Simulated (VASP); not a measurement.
# PmSe (F-43m) in VASP: density of states with PBEsol

Aim: the density of states of PmSe with PBEsol.

Everything below comes from runs of VASP 6.6.1. Logs are shortened: lines on timing, memory, paths and dates and some standing lists are left out, and cuts for length are marked.

## (1) The cell of the first run

The structure is cubic, space group F-43m (No. 216). The conventional cell has a = 6.635 Å, b = 6.635 Å, c = 6.635 Å, α = 90.00°, β = 90.00°, γ = 90.00°. Within 3.8 Å of Pm (site symmetry -43m) lie 4 Se at 2.87 Å. Se (site symmetry -43m) has 4 Pm at 2.87 Å within 3.8 Å.

## (2) Density of states, PBEsol, collinear spin, ferromagnetic start

File POSCAR:

```
PmSe
1.0
    0.0000000000      3.3176278614      3.3176278614
    3.3176278614      0.0000000000      3.3176278614
    3.3176278614      3.3176278614      0.0000000000
Pm Se
1 1
Direct
    0.0000000000      0.0000000000      0.0000000000
    0.2500000000      0.2500000000      0.2500000000
```

File INCAR.step1:

```
SYSTEM = PmSe
PREC = Accurate ; ENCUT = 520
EDIFF = 1E-7 ; ISMEAR = 0
SIGMA = 0.05 ; LREAL = .FALSE.
LASPH = .TRUE. ; NELM = 150
ALGO = Normal ; ISIF = 2
LWAVE = .FALSE. ; LCHARG = .TRUE.
ISPIN = 2 ; MAGMOM = 5.05 0
LMAXMIX = 6 ; GGA = PS
NBANDS = 22
```

File KPOINTS.step1:

```
Automatic mesh
0
G
  8 8 8
  0 0 0
```

File INCAR.step2:

```
SYSTEM = PmSe
PREC = Accurate ; ENCUT = 520
EDIFF = 1E-7 ; ISMEAR = -5
SIGMA = 0.05 ; LREAL = .FALSE.
LASPH = .TRUE. ; NELM = 150
ALGO = Normal ; ISIF = 2
LWAVE = .FALSE. ; LCHARG = .FALSE.
ISPIN = 2 ; MAGMOM = 5.05 0
LORBIT = 11 ; LMAXMIX = 6
GGA = PS ; NEDOS = 1001
ICHARG = 11
```

File KPOINTS.step2:

```
Automatic mesh
0
G
  12 12 12
  0 0 0
```

Potentials or basis: VASP PAW PBE potentials, release 64 (Pm, Se).

Command:

```console
> cat potpaw_PBE.64/Pm/POTCAR potpaw_PBE.64/Se/POTCAR > POTCAR
> cp INCAR.step1 INCAR
> cp KPOINTS.step1 KPOINTS
> mpirun -np 1 vasp_std > vasp.out
> cp INCAR.step2 INCAR
> cp KPOINTS.step2 KPOINTS
> mpirun -np 1 vasp_std > vasp.out
```

OUTCAR:

```text
SYSTEM = PmSe
   PREC = Accurate
   ENCUT = 520
   EDIFF = 1E-7
   ISMEAR = -5
   LREAL = .FALSE.
   LASPH = .TRUE.
   NELM = 150
   ISIF = 2
   ISPIN = 2
   LORBIT = 11
   GGA = PS
   ICHARG = 11

 ion  position               nearest neighbor table
   1  0.000  0.000  0.000-   2 2.87   2 2.87   2 2.87   2 2.87
   2  0.250  0.250  0.250-   1 2.87   1 2.87   1 2.87   1 2.87

  LATTYP: Found a face centered cubic cell.
 ALAT       =     6.6352557228

  Lattice vectors:

 A1 = (   0.0000000000,   3.3176278614,   3.3176278614)
 A2 = (   3.3176278614,   0.0000000000,   3.3176278614)
 A3 = (   3.3176278614,   3.3176278614,   0.0000000000)

Analysis of symmetry for initial positions (statically):
=====================================================================
 Subroutine PRICEL returns:
 Original cell was already a primitive cell.

 Routine SETGRP: Setting up the symmetry group for a
 face centered cubic supercell.

 Subroutine GETGRP returns: Found 24 space group operations
 (whereof 24 operations were pure point group operations)
 out of a pool of 48 trial point group operations.

The static configuration has the point symmetry T_d .

Analysis of symmetry for dynamics (positions and initial velocities):
=====================================================================
 Subroutine PRICEL returns:
 Original cell was already a primitive cell.

 Routine SETGRP: Setting up the symmetry group for a
 face centered cubic supercell.

 Subroutine GETGRP returns: Found 24 space group operations
 (whereof 24 operations were pure point group operations)
 out of a pool of 48 trial point group operations.

The dynamic configuration has the point symmetry T_d .

Analysis of structural, dynamic, and magnetic symmetry:
=====================================================================
 Subroutine PRICEL returns:
 Original cell was already a primitive cell.

 Routine SETGRP: Setting up the symmetry group for a
 face centered cubic supercell.

 Subroutine GETGRP returns: Found 24 space group operations
 (whereof 24 operations were pure point group operations)
 out of a pool of 48 trial point group operations.

The overall configuration has the point symmetry T_d .

 Subroutine INISYM returns: Found 24 space group operations
 (whereof 24 operations are pure point group operations),
 and found     1 'primitive' translations

----------------------------------------------------------------------------------------

                                     Primitive cell

  volume of cell :      73.0320

  direct lattice vectors                    reciprocal lattice vectors
     0.000000000  3.317627861  3.317627861    -0.150710092  0.150710092  0.150710092
     3.317627861  0.000000000  3.317627861     0.150710092 -0.150710092  0.150710092
     3.317627861  3.317627861  0.000000000     0.150710092  0.150710092 -0.150710092

  length of vectors
     4.691834316  4.691834316  4.691834316     0.261037536  0.261037536  0.261037536

  position of ions in fractional coordinates (direct lattice)
     0.000000000  0.000000000  0.000000000
     0.250000000  0.250000000  0.250000000

  ion indices of the primitive-cell ions
   primitive index   ion index
                 1           1
                 2           2

----------------------------------------------------------------------------------------

 KPOINTS: Automatic mesh

Automatic generation of k-mesh.
 Grid dimensions read from file:
 generate k-points for:   12   12   12

 Generating k-lattice:

  Cartesian coordinates                     Fractional coordinates (reciprocal lattice)
    -0.012559174  0.012559174  0.012559174     0.083333333  0.000000000  0.000000000
     0.012559174 -0.012559174  0.012559174     0.000000000  0.083333333  0.000000000
     0.012559174  0.012559174 -0.012559174     0.000000000  0.000000000  0.083333333

  Length of vectors
     0.021753128  0.021753128  0.021753128

  Shift w.r.t. Gamma in fractional coordinates (k-lattice)
     0.000000000  0.000000000  0.000000000

 TETIRR: Found    247 inequivalent tetrahedra from    10368

 Subroutine IBZKPT returns following result:
 ===========================================

 Found     72 irreducible k-points:

 Following reciprocal coordinates:
            Coordinates               Weight
  0.000000  0.000000  0.000000      1.000000
  0.083333  0.000000  0.000000      8.000000
  0.166667  0.000000  0.000000      8.000000
  0.250000  0.000000  0.000000      8.000000
  0.333333  0.000000  0.000000      8.000000
  0.416667  0.000000  0.000000      8.000000
[... 16 lines left out ...]
  0.500000  0.166667  0.000000     24.000000
 -0.416667  0.166667  0.000000     24.000000
 [... further k-points ...]
   k-points           NKPTS =     72   k-points in BZ     NKDIM =     72   number of bands    NBANDS=     17
   number of dos      NEDOS =   1001   number of ions     NIONS =      2
   total plane-waves  NPLWV =  46656
   dimension x,y,z NGX =    36 NGY =   36 NGZ =   36
   dimension x,y,z NGXF=    72 NGYF=   72 NGZF=   72
   ions per type =               1   1
   NGX,Y,Z   is equivalent  to a cutoff of  12.76, 12.76, 12.76 a.u.
   NGXF,Y,Z  is equivalent  to a cutoff of  25.51, 25.51, 25.51 a.u.
 SYSTEM =  PmSe
   PREC   = accura    normal or accurate (medium, high low for compatibility)
   ISTART =      0    job   : 0-new  1-cont  2-samecut
   ICHARG =     11    charge: 1-file 2-atom 10-const
   ISPIN  =      2    spin polarized calculation?
   LNONCOLLINEAR =      F non collinear calculations
   LSORBIT =      F    spin-orbit coupling
   LASPH  =      T    aspherical Exc in radial PAW
   ENCUT  =  520.0 eV  38.22 Ry    6.18 a.u.   8.72  8.72  8.72*2*pi/ulx,y,z
   NELM   =    150;   NELMIN=  2; NELMDL=  0     # of ELM steps
   EDIFF  = 0.1E-06   stopping-criterion for ELM
   LREAL  =      F    real-space projection
   EDIFFG = 0.1E-05   stopping-criterion for IOM
   NSW    =      0    number of steps for IOM
   IBRION =     -1    ionic relax: 0-MD 1-quasi-New 2-CG
   NFREE  =      0    steps in history (QN), initial steepest desc. (CG)
   ISIF   =      2    stress and relaxation
   ISYM   =      2    0-nonsym 1-usesym 2-fastsym
   POTIM  = 0.5000    time-step for ionic-motion
   TEBEG  =    0.0;   TEEND  =   0.0 temperature during run
   PSTRESS=    0.0 pullay stress
   NELECT =      21.0000    total number of electrons
   NUPDOWN=      -1.0000    fix difference up-down
   EMIN   =  10.00;   EMAX   =-10.00  energy-range for DOS
   EFERMI =   0.00;   METHOD = LEGACY
   ISMEAR =    -5;   SIGMA  =   0.05  broadening in eV -4-tet -1-fermi 0-gaus
   EFERMI_NEDOS =   21; number of points for ismear=-14 and -15
   IALGO  =     38    algorithm
   IMIX   =      4    mixing-type and parameters
     AMIX     =   0.40;   BMIX     =  1.00
     AMIX_MAG =   1.60;   BMIX_MAG =  1.00
  volume/ion in A,a.u.               =      36.52       246.42
  Fermi-wavevector in a.u.,A,eV,Ry     =   1.080547  2.041937 15.885910  1.167581
  Thomas-Fermi vector in A             =   2.216541
   LORBIT       =     11    0 simple, 1 ext, 2 COOP (PROOUT), +10 PAW based schemes
   GGA     = PS    functional components
   LHFCALC =     F    Hartree Fock is set to
   AEXX    =    0.0000 exact exchange contribution
   IVDW    =     0    specifies the selected vdW correction
   LEPSILON=     F    determine dielectric tensor
   LRPA    =     F    only Hartree local field effects (RPA)
 spin polarized calculation
 Fermi weights with tetrahedron method with Bloechl corrections
  energy-cutoff  :      520.00
  volume of cell :       73.03
 maximum number of plane-waves:      1992

 number of electron      20.9999997 magnetization       4.9999996

 Free energy of the ion-electron system (eV)
  ---------------------------------------------------
  ext. energy  EPLUGINS =         0.00000000
  ---------------------------------------------------
  free energy    TOTEN  =       -14.86731164 eV

  energy without entropy =      -14.86731164  energy(sigma->0) =      -14.86731164

 E-fermi :   3.8323     XC(G=0):  -8.4954

 val. band max:        3.8335583928   @ k =   0.1667   0.0000   0.0000
 cond. band min:       3.8309415319   @ k =   0.1667   0.1667   0.0000
 fundamental gap:     -0.0026168609
 Fermi energy:         3.8323134055

 spin component 1

 k-point     1 :       0.0000    0.0000    0.0000
  band No.  band energies     occupation
      1     -35.0856      1.00000
      2     -15.5699      1.00000
      3     -15.5699      1.00000
      4     -15.5699      1.00000
      5      -9.6016      1.00000
      6       0.1280      1.00000
[... 9 lines left out ...]
     16       4.4755      0.00000
     17       5.6139      0.00000

 k-point     2 :       0.0833    0.0000    0.0000
  band No.  band energies     occupation
      1     -35.0852      1.00000
      2     -15.5854      1.00000
      3     -15.5714      1.00000
      4     -15.5714      1.00000
      5      -9.5726      1.00000
      6       0.0518      1.00000
[... 9 lines left out ...]
     16       4.5544      0.00000
     17       5.5590      0.00000

 k-point     3 :       0.1667    0.0000    0.0000
  band No.  band energies     occupation
      1     -35.0841      1.00000
      2     -15.6271      1.00000
      3     -15.5756      1.00000
      4     -15.5756      1.00000
      5      -9.4946      1.00000
      6      -0.1023      1.00000
[... 392 lines left out ...]
 k-point    23 :       0.5000    0.1667    0.0000
  band No.  band energies     occupation
      1     -35.0793      1.00000
      2     -15.7779      1.00000
      3     -15.6175      1.00000
      4     -15.6009      1.00000
      5      -9.1572      1.00000
      6      -0.2119      1.00000
[... 9 lines left out ...]
     16       4.7732      0.00000
     17       5.6451      0.00000

 k-point    24 :      -0.4167    0.1667    0.0000
  band No.  band energies     occupation
      1     -35.0792      1.00000
      2     -15.7801      1.00000
      3     -15.6222      1.00000
      4     -15.5981      1.00000
      5      -9.1510      1.00000
      6      -0.1435      1.00000
[... 9 lines left out ...]
     16       4.8413      0.00000
     17       5.6735      0.00000

 [... further k-points ...]

 spin component 2

 k-point     1 :       0.0000    0.0000    0.0000
  band No.  band energies     occupation
      1     -32.9485      1.00000
      2     -13.9902      1.00000
      3     -13.9902      1.00000
      4     -13.9902      1.00000
      5      -9.6003      1.00000
      6       0.3073      1.00000
[... 9 lines left out ...]
     16       7.1457      0.00000
     17       7.1457      0.00000

 k-point     2 :       0.0833    0.0000    0.0000
  band No.  band energies     occupation
      1     -32.9480      1.00000
      2     -14.0137      1.00000
      3     -13.9921      1.00000
      4     -13.9921      1.00000
      5      -9.5646      1.00000
      6       0.2477      1.00000
[... 9 lines left out ...]
     16       7.1464      0.00000
     17       7.1472      0.00000

 k-point     3 :       0.1667    0.0000    0.0000
  band No.  band energies     occupation
      1     -32.9466      1.00000
      2     -14.0760      1.00000
      3     -13.9974      1.00000
      4     -13.9974      1.00000
      5      -9.4696      1.00000
      6       0.1241      1.00000
[... 392 lines left out ...]
 k-point    23 :       0.5000    0.1667    0.0000
  band No.  band energies     occupation
      1     -32.9402      1.00000
      2     -14.2985      1.00000
      3     -14.0510      1.00000
      4     -14.0296      1.00000
      5      -9.0697      1.00000
      6       0.0242      1.00000
[... 9 lines left out ...]
     16       7.0618      0.00000
     17       7.1674      0.00000

 k-point    24 :      -0.4167    0.1667    0.0000
  band No.  band energies     occupation
      1     -32.9401      1.00000
      2     -14.3018      1.00000
      3     -14.0570      1.00000
      4     -14.0260      1.00000
      5      -9.0624      1.00000
      6       0.0979      1.00000
[... 9 lines left out ...]
     16       7.0821      0.00000
     17       7.1877      0.00000

 [... further k-points ...]
[... 5 lines left out ...]
  --------------------------------------------------------------------------------------
  -------------------------------------------------------------------------------------
  Total       -2.5997563     -2.5997563     -2.5997563     -0.0000000     -0.0000000      0.0000000
  in kB      -57.0335261    -57.0335261    -57.0335261     -0.0000000     -0.0000000      0.0000000
  external PRESSURE =     -57.0335261 kB  Pullay stress =       0.0000000 kB

 VOLUME and BASIS-vectors are now :
 -----------------------------------------------------------------------------
  energy-cutoff  :      520.00
  volume of cell :       73.03
      direct lattice vectors                 reciprocal lattice vectors
     0.000000000  3.317627861  3.317627861    -0.150710092  0.150710092  0.150710092
     3.317627861  0.000000000  3.317627861     0.150710092 -0.150710092  0.150710092
     3.317627861  3.317627861  0.000000000     0.150710092  0.150710092 -0.150710092

 POSITION                                       TOTAL-FORCE (eV/Angst)
 -----------------------------------------------------------------------------------
      0.00000      0.00000      0.00000        -0.000000     -0.000000      0.000000
      1.65881      1.65881      1.65881         0.000000      0.000000     -0.000000
 -----------------------------------------------------------------------------------
    total drift:                                0.000000      0.000000      0.000000

  FREE ENERGIE OF THE ION-ELECTRON SYSTEM (eV)
  ---------------------------------------------------
  free  energy   TOTEN  =       -14.8673116424 eV

  energy  without entropy=      -14.8673116424  energy(sigma->0) =      -14.86731164

 total charge

# of ion       s       p       d       f       tot
--------------------------------------------------
    1        2.004   5.543   0.373   4.483  12.404
    2        1.441   2.476   0.016   0.000   3.933
--------------------------------------------------
tot          3.445   8.019   0.389   4.483  16.336

 magnetization (x)

# of ion       s       p       d       f       tot
--------------------------------------------------
    1       -0.010   0.009   0.096   4.442   4.536
    2       -0.003  -0.059   0.011   0.000  -0.052
--------------------------------------------------
tot         -0.014  -0.050   0.107   4.442   4.485
```

Run time: 4.7 min. Hardware: 1 thread of Intel Xeon Platinum 8259CL at 2.50GHz (Skylake/Cascade Lake), shared host; peak memory 0.34 GiB.

What came out:

- Net moment: 5.00 μB per cell
- Site moments: Pm +4.54; Se -0.05 μB
- Valence electrons inside the program's atomic spheres: Pm 12.40; Se 3.93

Caveat: the magnetic or orbital state may not be the lowest; the PAW data sets were made with another functional, which shifts forces and pressure a little; spin-orbit coupling is left out, which moves the levels of the heavy elements; without U or exact exchange the f levels are misplaced, which can close gaps and shift moments and volumes; tetrahedron occupations give inexact forces and stress in metals. The state reached can hang on the start; a lower one may exist.
